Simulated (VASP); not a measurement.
Input of a VASP 6.6.1 run:

Contents of POSCAR:

```
Li2S
1.0
    0.0000000000      2.8363007653      2.8363007653
    2.8363007653      0.0000000000      2.8363007653
    2.8363007653      2.8363007653      0.0000000000
S Li
1 2
Direct
    0.0000000000      0.0000000000      0.0000000000
    0.2500000000      0.2500000000      0.2500000000
    0.7500000000      0.7500000000      0.7500000000
```

INCAR.step1

```
PREC     = Accurate       # precision mode
ENCUT    = 650            # plane-wave cutoff, eV
EDIFF    = 1E-5           # SCF threshold, eV
ISMEAR   = -1             # smearing method
SIGMA    = 0.02           # smearing width, eV
LREAL    = False          # projectors in reciprocal space
LASPH    = True           # aspherical terms in the spheres
NELM     = 120            # most SCF steps
ALGO     = Normal         # electronic algorithm
ISIF     = 2              # what is computed and relaxed
LWAVE    = True           # write WAVECAR
LCHARG   = False          # write CHGCAR
GGA      = PE             # functional
NBANDS   = 13             # bands
GGA_COMPAT= False
```

File INCAR.step2:

```
PREC     = Accurate       # precision mode
ENCUT    = 650            # plane-wave cutoff, eV
EDIFF    = 1E-6           # SCF threshold, eV
ISMEAR   = -1             # smearing method
SIGMA    = 0.02           # smearing width, eV
LREAL    = False          # projectors in reciprocal space
LASPH    = True           # aspherical terms in the spheres
NELM     = 120            # most SCF steps
ALGO     = Normal         # electronic algorithm
ISIF     = 2              # what is computed and relaxed
LWAVE    = False          # write WAVECAR
LCHARG   = False          # write CHGCAR
GGA      = PE             # functional
LHFCALC  = True           # exact exchange
HFSCREEN = 0.2079         # screening, 1/A
PRECFOCK = Normal       
ISTART   = 1            
NBANDS   = 13             # bands
GGA_COMPAT= False
```

Contents of KPOINTS:

```
Automatic mesh
0
Gamma
  6 6 6
```

Potentials or basis: VASP PAW PBE potentials, release 64 (S, Li_sv).

The run is started by

```console
$ cat potpaw_PBE.64/S/POTCAR potpaw_PBE.64/Li_sv/POTCAR > POTCAR
$ cp INCAR.step1 INCAR
$ mpirun -np 1 vasp_std > vasp.out
$ cp INCAR.step2 INCAR
$ mpirun -np 1 vasp_std > vasp.out
```

**Question.** What does it give for the band gap on the k mesh?

**Answer.** 4.32 eV (least direct gap 5.40 eV).

**Question.** Predict the pressure.

**Answer.** -0.2 GPa.

Caveat: the structure was generated, so it needn't be the stable form of Li2S; the PAW data sets were made with another functional, which shifts forces and pressure a little. A k mesh can miss the band edges.

Run time: a run of the HSE06 single point behind this (3 atoms in its input) took 37 min on one MPI rank of Intel Xeon Platinum 8259CL (Skylake/Cascade Lake). The host was shared, so the time is rough.
